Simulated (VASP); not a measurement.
Write the native input for VASP 6.6.1 that does the following.

```yaml
Task: single point
Functional: PBE
Potentials_or_basis: VASP PAW PBE potentials, release 64 (C)
Cutoff: 600 eV
k_mesh: 18 × 18 × 18
Occupations: gaussian, width 0.02 eV
Spin: no spin polarisation
Dipole_correction: no
Further_INCAR_settings: ALGO = Normal; EDIFF = 1e-06; NBANDS = 11
```

The structure of C lies in POSCAR:

```
C
1.0
    0.0000000000      1.7844285818      1.7844285818
    1.7844285818      0.0000000000      1.7844285818
    1.7844285818      1.7844285818      0.0000000000
C
2
Direct
    0.0000000000      0.0000000000      0.0000000000
    0.2500000000      0.2500000000      0.2500000000
```

One way to write it, as run:

INCAR

```
SYSTEM = C
  PREC = Accurate
  ENCUT = 600
  EDIFF = 1E-6
  ISMEAR = 0
  SIGMA = 0.02
  LREAL = .FALSE.
  LASPH = .TRUE.
  NELM = 120
  ALGO = Normal
  ISIF = 2
  LWAVE = .FALSE.
  LCHARG = .TRUE.
  GGA = PE
  LELF = .TRUE.
  LVHAR = .TRUE.
  NBANDS = 11
  GGA_COMPAT = .FALSE.
```

KPOINTS

```
Automatic mesh
0
G
  18 18 18
  0 0 0
```

Potentials or basis: VASP PAW PBE potentials, release 64 (C).

The run is started by

```sh
$ cat potpaw_PBE.64/C/POTCAR > POTCAR
$ mpirun -np 1 vasp_std > vasp.out
```

Results of the run:

* Pressure: 1.0 GPa
* Band gap on the k mesh: 4.14 eV (least direct gap 5.59 eV)

It took 21 s on 1 thread of Intel Xeon 8481C (shared host), peak memory 0.13 GiB.
